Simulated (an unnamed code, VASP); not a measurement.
**C: VASP beside the unnamed code**

```
C
1.0
     2.48962    0.00000    0.00000
    -1.24481    2.15608    0.00000
     0.00000    0.00000    8.21427
C
8
Direct
  0.94583 0.96034 0.09294
  0.05417 0.03966 0.59294
  0.05417 0.03966 0.40706
  0.94583 0.96034 0.90706
  0.28845 0.63381 0.15554
  0.71155 0.36619 0.65554
  0.37822 0.69952 0.34446
  0.62178 0.30048 0.84446
```

Change from the starting cell: mode 4 frozen in at -0.086 Å and mode 5 at -0.086 Å (largest displacements).

Alike in both runs: task single point; functional LDA; k mesh 12 × 12 × 4; occupations gaussian, width 0.05 eV; no spin polarisation.

```csv
,VASP,unnamed code
version,VASP 6.6.1,unnamed code
potentials or method,"VASP PAW LDA potentials, release 64 (C)","scalar-relativistic, plane waves, PAW"
plane-wave cutoff (eV),520,520
valence electrons in the cell,32,32
```

The unnamed code gave:

```
gap on the k mesh at the Fermi level (eV)                     : 4.57
least direct gap on the mesh (eV)                             : 5.36
pressure (GPa)                                                : 0.1
traceless stress, the component that is largest in VASP (GPa) : -0.99
rms of the force components (eV/Å)                            : 0.442
```

Problem. Which values does VASP return?

Solution. gap on the k mesh at the Fermi level (eV): 4.55; least direct gap on the mesh (eV): 5.36; pressure (GPa): 1.8; traceless stress, the component that is largest in VASP (GPa): -0.98; rms of the force components (eV/Å): 0.441.

The unnamed code warns that its potentials were made for another functional, while VASP's fit it. LDA's correlation is that of Perdew and Zunger in VASP and of Perdew and Wang (1992) in the unnamed code. Atom by atom the forces differ by 0.007 eV/Å (rms over components).

Cost of the runs:

- unnamed code: 44 s of wall time on 2 threads of an Arm Neoverse N1, started by `dft run input.yaml --threads 2 --pin off --max-ram 4096MiB --backend cpu --events-out ev --progress --plain --runs-dir out`.

Each run was timed once on a host shared with other jobs, which can slow it. A time includes anything else that the run computed. The unnamed code was a development build. These times show the scale of the cost.
